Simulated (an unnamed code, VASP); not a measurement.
# PbS: VASP beside the unnamed code

```
Pb S
1.0
     0.00000    3.23925    3.41139
     3.23925    0.00000    3.41139
     3.23925    3.23925    0.00000
Pb S
1 1
Cartesian
  0.0000 0.0000 0.0000
  1.6196 1.6196 1.7057
```

Change from the starting cell: epitaxial_xy strain -1.9%.

Alike in both runs: task single point; functional PBE; k mesh 6 × 6 × 6; occupations fermi-dirac, width 0.02 eV; no spin polarisation.

```csv
,VASP,unnamed code
version,VASP 6.6.1,unnamed code
potentials or method,"VASP PAW PBE potentials, release 64 (Pb_d, S)","plane waves, PAW"
plane-wave cutoff (eV),500,420
valence electrons in the cell,20,20
```

```csv
,VASP,unnamed code,unnamed code less VASP
gap on the k mesh at the Fermi level (eV),0.76,0.76,-0.003
pressure (GPa),0.8,0.9,+0.05
"traceless stress, the component that is largest in VASP (GPa)",-0.12,-0.12,+0.001
```

Spin-orbit coupling is off throughout.
